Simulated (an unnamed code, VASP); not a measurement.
## One calculation of ZnGa4O2, two programs

```
Zn Ga O
1.0
     3.59783    0.00000    0.00000
     0.00000    3.59783    0.00000
     0.00000    0.00000    8.82129
Zn Ga O
1 4 2
Direct
  0.00000 0.00000 0.50000
  0.50000 0.00000 0.89447
  0.00000 0.50000 0.10553
  0.50000 0.50000 0.65290
  0.50000 0.50000 0.34710
  0.00000 0.00000 0.00000
  0.50000 0.50000 0.00000
```

Alike in both runs: task relaxation of cell and atoms; functional PBE; k mesh 8 × 8 × 4; occupations gaussian, width 0.1 eV; no spin polarisation.

|  | VASP | unnamed code |
| --- | --- | --- |
| version | VASP 6.6.1 | unnamed code |
| potentials or method | VASP PAW PBE potentials, release 64 (Zn, Ga_d, O) | scalar-relativistic, plane waves, PAW |
| plane-wave cutoff (eV) | 600 | 420 |
| valence electrons in the cell | 76 | 76 |

The unnamed code gave:

```
gap on the k mesh at the Fermi level, each at its own relaxed structure (eV)  : none
relaxed volume (Å³/atom)                                                      : 16.32
relaxed length of the cell vector where the two differ most in proportion (Å) : 3.608
```

Which values does VASP return?

gap on the k mesh at the Fermi level, each at its own relaxed structure (eV): none; relaxed volume (Å³/atom): 16.35; relaxed length of the cell vector where the two differ most in proportion (Å): 3.613.

A gap of «none» marks a metal or a gap that the smearing closes.

Cost of the runs:

- unnamed code: 246 s of wall time on 1 thread of an Intel Xeon at 2.5 GHz (Skylake/Cascade Lake), started by `dft run input.yaml --threads 1 --pin off --max-ram 2560MiB --backend cpu --events-out ev --progress --plain --runs-dir out`.

Each run was timed once on a shared host, so it is rough. The unnamed code's time covers its whole relaxation, of 5 steps. The unnamed code was a development build.
